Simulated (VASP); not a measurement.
Input of a VASP 6.6.1 run:

File POSCAR:

```
SiO2
1.0
    4.1773000000      0.0000000000      0.0000000000
    0.0000000000      4.1773000000      0.0000000000
    0.0000000000      0.0000000000      2.6652000000
Si O
2 4
Direct
    0.0000000000      0.0000000000      0.0000000000
    0.5000000000      0.5000000000      0.5000000000
    0.3059000000      0.3059000000      0.0000000000
    0.1941000000      0.8059000000      0.5000000000
    0.6941000000      0.6941000000      0.0000000000
    0.8059000000      0.1941000000      0.5000000000
```

INCAR.step1

```
PREC = Accurate
ENCUT = 660
ISMEAR = 0
SIGMA = 0.1
LREAL = False
LASPH = True
NELM = 120
NBANDS = 25
GGA = PE
ALGO = Normal
EDIFF = 1E-5
LWAVE = True
LCHARG = False
GGA_COMPAT = False
```

File INCAR.step2:

```
PREC = Accurate
ENCUT = 660
EDIFF = 1E-6
ISMEAR = 0
SIGMA = 0.1
LREAL = False
LASPH = True
NELM = 120
ALGO = Normal
ISIF = 2
LWAVE = False
LCHARG = True
METAGGA = R2SCAN
LMIXTAU = True
LELF = True
LVHAR = True
NBANDS = 25
ISTART = 1
GGA_COMPAT = False
```

The input KPOINTS:

```
regular mesh
0
Gamma
  4 4 6
```

Potentials or basis: VASP PAW PBE potentials, release 64 (Si, O).

Launch:

```sh
$ cat potpaw_PBE.64/Si/POTCAR potpaw_PBE.64/O/POTCAR > POTCAR
$ cp INCAR.step1 INCAR
$ mpirun -np 1 vasp_std > vasp.out
$ cp INCAR.step2 INCAR
$ mpirun -np 1 vasp_std > vasp.out
```

Q: What does it give for the band gap on the k mesh?

A: 6.60 eV.

Q: Predict the largest force.

A: 0.017 eV/Å.

Q: Predict the pressure.

A: 1.5 GPa.

Forces on the atoms (eV/Å):
```
Si   0.000  0.000  0.000
Si   0.000  0.000  0.000
O   -0.012 -0.012  0.000
O    0.012 -0.012  0.000
O    0.012  0.012  0.000
O   -0.012  0.012  0.000
```

Caveat: the PAW data sets were made with another functional, which shifts forces and pressure a little. r2SCAN opens gaps a little over a GGA but as a rule still falls short of measured ones.

Time and hardware: the r2SCAN single point behind this (6 atoms in its input) took 1.8 min of wall time on one MPI rank of Intel Xeon 8481C. The host was shared with other jobs.
